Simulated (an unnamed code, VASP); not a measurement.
## MoS2 in VASP and in the unnamed code

```xyz
9
Lattice="-3.1342 0.0000 0.0000 -1.5671 -2.7143 0.0000 0.0000 0.0000 17.6136" Properties=species:S:1:pos:R:3 pbc="T T T"
Mo   -3.1342   -1.8095    2.9776
Mo   -3.1342    0.0000   14.8866
Mo   -1.5671   -0.9048    8.9321
S    -3.1342   -1.8095   16.4891
S    -1.5671   -2.7143   10.5346
S    -1.5671   -0.9048    4.5801
S    -3.1342   -1.8095    7.3296
S    -3.1342    0.0000    1.3750
S    -1.5671   -0.9048   13.2841
```

Alike in both runs: task single point; functional PBE; dispersion D3(BJ); k mesh 14 × 14 × 3; occupations gaussian, width 0.15 eV; no spin polarisation.

```csv
,VASP,unnamed code
version,VASP 6.6.1,unnamed code
potentials or method,"VASP PAW PBE potentials, release 64 (Mo_sv, S)","scalar-relativistic, plane waves, PAW"
plane-wave cutoff (eV),500,420
valence electrons in the cell,78,78
```

```csv
,VASP,unnamed code,unnamed code less VASP
gap on the k mesh at the Fermi level (eV),none,none,-
pressure (GPa),0.2,0.3,+0.12
"traceless stress, the component that is largest in VASP (GPa)",0.55,0.56,+0.002
rms of the force components (eV/Å),0.065,0.060,-0.0045
```

Atom by atom the forces differ by 0.006 eV/Å (rms over components). A gap of «none» marks a metal or a gap that the smearing closes.

Run times:

|  | VASP | unnamed code |
| --- | --- | --- |
| wall time | not given | 7.8 s |
| run on | 1 core | 4 threads |
| processor | virtual AMD Turin | Intel Xeon at 2.7 GHz |
| launch command | `mpirun -np 1 vasp_std > vasp.out` | `dft run input.yaml --threads 4 --pin off --max-ram 8192MiB --backend cpu --events-out ev --progress --plain --runs-dir out` |

Each time is that of a single run on a host shared with other jobs, which can slow it. A time includes anything else that the run computed. The unnamed code was a development build.
